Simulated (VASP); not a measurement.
# Mn (Pm-3m) in VASP: single point with PBE

Aim: the single point of Mn with PBE.

Everything below comes from runs of VASP 6.6.1. Logs are shortened: lines on timing, memory, paths and dates and some standing lists are left out, and cuts for length are marked.

### 1 The cell of the first run

It takes space group Pm-3m (No. 221, cubic). The conventional cell has a = 2.011 Å, b = 2.011 Å, c = 2.011 Å, α = 90.00°, β = 90.00°, γ = 90.00°. Mn (site symmetry m-3m) has 6 Mn at 2.01 Å within 2.7 Å.

This isn't the form of Mn at room conditions, which is a 58-atom cubic cell.

### 2 Single point, PBE, collinear spin, ferromagnetic start (8.14 Å³/atom)

File POSCAR:

```
Mn
1.0
    2.0112961122      0.0000000000      0.0000000000
    0.0000000000      2.0112961122      0.0000000000
    0.0000000000      0.0000000000      2.0112961122
Mn
1
Direct
    0.0000000000      0.0000000000      0.0000000000
```

File INCAR.step1:

```
PREC = Accurate ; ENCUT = 400
EDIFF = 1E-6 ; ISMEAR = -1
SIGMA = 0.1 ; LREAL = False
LASPH = True ; NELM = 200
ALGO = Normal ; ISIF = 2
LWAVE = False ; LCHARG = True
ISPIN = 2 ; MAGMOM = 3
LMAXMIX = 4 ; GGA = PE
NBANDS = 16 ; GGA_COMPAT = False
NEDOS = 2001 ; LORBIT = 11
```

File KPOINTS.step1:

```
Automatic mesh
0
Gamma
  16 16 16
```

File INCAR.step2:

```
PREC = Accurate ; ENCUT = 400
EDIFF = 1E-6 ; ISMEAR = -5
SIGMA = 0.1 ; LREAL = False
LASPH = True ; NELM = 200
ALGO = Normal ; ISIF = 2
LWAVE = False ; LCHARG = False
ISPIN = 2 ; MAGMOM = 3
LORBIT = 10 ; LMAXMIX = 4
GGA = PE ; NBANDS = 16
NEDOS = 1001 ; ICHARG = 11
GGA_COMPAT = False
```

File KPOINTS.step2:

```
Automatic mesh
0
Gamma
  24 24 24
```

Potentials or basis: VASP PAW PBE potentials, release 64 (Mn_pv).

Command:

```console
> cat potpaw_PBE.64/Mn_pv/POTCAR > POTCAR
> cp INCAR.step1 INCAR
> cp KPOINTS.step1 KPOINTS
> mpirun -np 1 vasp_std > vasp.out
> cp INCAR.step2 INCAR
> cp KPOINTS.step2 KPOINTS
> mpirun -np 1 vasp_std > vasp.out
```

OUTCAR:

```text
PREC = Accurate
   ENCUT = 400
   EDIFF = 1E-6
   ISMEAR = -5
   LREAL = False
   LASPH = True
   NELM = 200
   ISIF = 2
   ISPIN = 2
   LORBIT = 10
   GGA = PE
   ICHARG = 11

 ion  position               nearest neighbor table
   1  0.000  0.000  0.000-

  LATTYP: Found a simple cubic cell.
 ALAT       =     2.0112961122

  Lattice vectors:

 A1 = (   2.0112961122,   0.0000000000,   0.0000000000)
 A2 = (   0.0000000000,   2.0112961122,   0.0000000000)
 A3 = (   0.0000000000,   0.0000000000,   2.0112961122)

Analysis of symmetry for initial positions (statically):
=====================================================================
 Subroutine PRICEL returns:
 Original cell was already a primitive cell.

 Routine SETGRP: Setting up the symmetry group for a
 simple cubic supercell.

 Subroutine GETGRP returns: Found 48 space group operations
 (whereof 48 operations were pure point group operations)
 out of a pool of 48 trial point group operations.

The static configuration has the point symmetry O_h .

Analysis of symmetry for dynamics (positions and initial velocities):
=====================================================================
 Subroutine PRICEL returns:
 Original cell was already a primitive cell.

 Routine SETGRP: Setting up the symmetry group for a
 simple cubic supercell.

 Subroutine GETGRP returns: Found 48 space group operations
 (whereof 48 operations were pure point group operations)
 out of a pool of 48 trial point group operations.

The dynamic configuration has the point symmetry O_h .

Analysis of structural, dynamic, and magnetic symmetry:
=====================================================================
 Subroutine PRICEL returns:
 Original cell was already a primitive cell.

 Routine SETGRP: Setting up the symmetry group for a
 simple cubic supercell.

 Subroutine GETGRP returns: Found 48 space group operations
 (whereof 48 operations were pure point group operations)
 out of a pool of 48 trial point group operations.

The overall configuration has the point symmetry O_h .

 Subroutine INISYM returns: Found 48 space group operations
 (whereof 48 operations are pure point group operations),
 and found     1 'primitive' translations

----------------------------------------------------------------------------------------

                                     Primitive cell

  volume of cell :       8.1363

  direct lattice vectors                    reciprocal lattice vectors
[... 103 lines left out ...]
   EFERMI_NEDOS =   21; number of points for ismear=-14 and -15
   IALGO  =     38    algorithm
   IMIX   =      4    mixing-type and parameters
     AMIX     =   0.40;   BMIX     =  1.00
     AMIX_MAG =   1.60;   BMIX_MAG =  1.00
  volume/ion in A,a.u.               =       8.14        54.91
  Fermi-wavevector in a.u.,A,eV,Ry     =   1.913874  3.616697 49.836949  3.662912
  Thomas-Fermi vector in A             =   2.949922
   LORBIT       =     10    0 simple, 1 ext, 2 COOP (PROOUT), +10 PAW based schemes
   GGA     = PE    functional components
   LHFCALC =     F    Hartree Fock is set to
   AEXX    =    0.0000 exact exchange contribution
   IVDW    =     0    specifies the selected vdW correction
   LEPSILON=     F    determine dielectric tensor
   LRPA    =     F    only Hartree local field effects (RPA)
 spin polarized calculation
 Fermi weights with tetrahedron method with Bloechl corrections
  energy-cutoff  :      400.00
  volume of cell :        8.14
 maximum number of plane-waves:       160
 NGX is ok and might be reduce to    14

 number of electron      13.0000028 magnetization      -0.0001113

 Free energy of the ion-electron system (eV)
  ---------------------------------------------------
  ext. energy  EPLUGINS =         0.00000000
  ---------------------------------------------------
  free energy    TOTEN  =        -6.49171692 eV

  energy without entropy =       -6.49171692  energy(sigma->0) =       -6.49171692

 E-fermi :  15.5290     XC(G=0): -15.6383

 val. band max:       15.5926370106   @ k =   0.5000   0.2917   0.0000
 cond. band min:      15.3393907740   @ k =   0.4167   0.0000   0.0000
 fundamental gap:     -0.2532462365
 Fermi energy:        15.5289541388

 spin component 1

 k-point     1 :       0.0000    0.0000    0.0000
  band No.  band energies     occupation
      1     -31.9318      1.00000
      2     -31.9318      1.00000
      3     -31.9318      1.00000
      4       5.8499      1.00000
      5       9.5281      1.00000
      6       9.5281      1.00000
[... 435 lines left out ...]
      5      10.9271      1.00000
      6      13.7792      1.00000
[... 8 lines left out ...]
     15      51.9363      0.00000
     16      55.3651      0.00000

 [... further k-points ...]

 spin component 2

 k-point     1 :       0.0000    0.0000    0.0000
  band No.  band energies     occupation
      1     -31.9320      1.00000
      2     -31.9320      1.00000
      3     -31.9320      1.00000
      4       5.8499      1.00000
      5       9.5281      1.00000
      6       9.5281      1.00000
[... 435 lines left out ...]
      5      10.9271      1.00000
      6      13.7792      1.00000
[... 8 lines left out ...]
     15      51.9363      0.00000
     16      55.3650      0.00000

 [... further k-points ...]

------------------------ aborting loop because EDIFF is reached ----------------------------------------

  FORCE on cell =-STRESS in cart. coord.  units (eV):
  Direction    XX          YY          ZZ          XY          YZ          ZX
  --------------------------------------------------------------------------------------
  -------------------------------------------------------------------------------------
  Total        9.3061091      9.3061091      9.3061091     -0.0000000     -0.0000000      0.0000000
  in kB     1832.5282627   1832.5282627   1832.5282627     -0.0000000     -0.0000000      0.0000000
  external PRESSURE =    1832.5282627 kB  Pullay stress =       0.0000000 kB

 VOLUME and BASIS-vectors are now :
 -----------------------------------------------------------------------------
  energy-cutoff  :      400.00
  volume of cell :        8.14
      direct lattice vectors                 reciprocal lattice vectors
     2.011296112  0.000000000  0.000000000     0.497191833  0.000000000  0.000000000
     0.000000000  2.011296112  0.000000000     0.000000000  0.497191833  0.000000000
     0.000000000  0.000000000  2.011296112     0.000000000  0.000000000  0.497191833

 POSITION                                       TOTAL-FORCE (eV/Angst)
 -----------------------------------------------------------------------------------
      0.00000      0.00000      0.00000         0.000000      0.000000      0.000000
 -----------------------------------------------------------------------------------
    total drift:                               -0.000000     -0.000000     -0.000000

  FREE ENERGIE OF THE ION-ELECTRON SYSTEM (eV)
  ---------------------------------------------------
  free  energy   TOTEN  =        -6.4917169184 eV

  energy  without entropy=       -6.4917169184  energy(sigma->0) =       -6.49171692

 total charge

# of ion       s       p       d       tot
------------------------------------------
    1        0.560   6.551   5.828  12.939

 magnetization (x)

# of ion       s       p       d       tot
------------------------------------------
    1       -0.000   0.000  -0.000  -0.000
```

It took 48 s on 1 thread of Intel Xeon (Emerald Rapids), shared host; peak memory 0.2 GiB.

Results:

```
Net moment                                            : 0.00 μB per cell
Valence electrons inside the program's atomic spheres : Mn 12.94
```

Caveat: atoms lie so close that the PAW spheres overlap strongly, which falsifies energies and pressures; the moments typed at the start vanished in this run.
